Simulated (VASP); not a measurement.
Here is a VASP 6.6.1 calculation.

Contents of INCAR:

```
ALGO     = Normal         # electronic algorithm
EDIFF    = 1E-6           # SCF threshold, eV
ENCUT    = 500            # plane-wave cutoff, eV
GGA      = PE             # functional
GGA_COMPAT= False        
ISIF     = 2              # what is computed and relaxed
ISMEAR   = 0              # smearing method
LASPH    = True           # aspherical terms in the spheres
LCHARG   = False          # write CHGCAR
LREAL    = False          # projectors in reciprocal space
LWAVE    = False          # write WAVECAR
NBANDS   = 28             # bands
NELM     = 120            # most SCF steps
PREC     = Accurate       # precision mode
SIGMA    = 0.2            # smearing width, eV
```

The input KPOINTS:

```
k-points
0
Gamma
  4 4 4
```

POSCAR

```
Si6Sn
1.0
   -3.3452683306      3.3452683306      3.3452683306
    3.3452683306     -3.3452683306      3.3452683306
    3.3452683306      3.3452683306     -3.3452683306
Si Sn
6 1
Direct
    0.5000000000      0.2461523318      0.7461523318
    0.5000000000      0.7538476682      0.2538476682
    0.7461523318      0.5000000000      0.2461523318
    0.2538476682      0.5000000000      0.7538476682
    0.2461523318      0.7461523318      0.5000000000
    0.7538476682      0.2538476682      0.5000000000
    0.0000000000      0.0000000000      0.0000000000
```

Potentials or basis: VASP PAW PBE potentials, release 64 (Si, Sn_d).

Launch:

```sh
$ cat potpaw_PBE.64/Si/POTCAR potpaw_PBE.64/Sn_d/POTCAR > POTCAR
$ mpirun -np 1 vasp_std > vasp.out
```

Question: What does it give for the band gap on the k mesh?

Answer: Zero (bands 19 and 20 overlap by 0.57 eV).

Question: Predict the largest force.

Answer: 0.063 eV/Å.

Question: Predict the pressure.

Answer: 0.0 GPa.

Forces in eV/Å, atoms in the order of the input:
```
Si   0.063  0.000  0.000
Si  -0.063  0.000  0.000
Si   0.000  0.063  0.000
Si   0.000 -0.063  0.000
Si   0.000  0.000  0.063
Si   0.000  0.000 -0.063
Sn   0.000  0.000  0.000
```

Caveat: semilocal functionals underestimate gaps, and a narrow one can read as zero; spin-orbit coupling is left out, which moves the levels of the heavy elements.

Run time: the PBE single point behind this (7 atoms in its input) took 36 s (wall time) on one MPI rank of Intel Xeon 8481C. The host was shared with other jobs, which can slow a run.
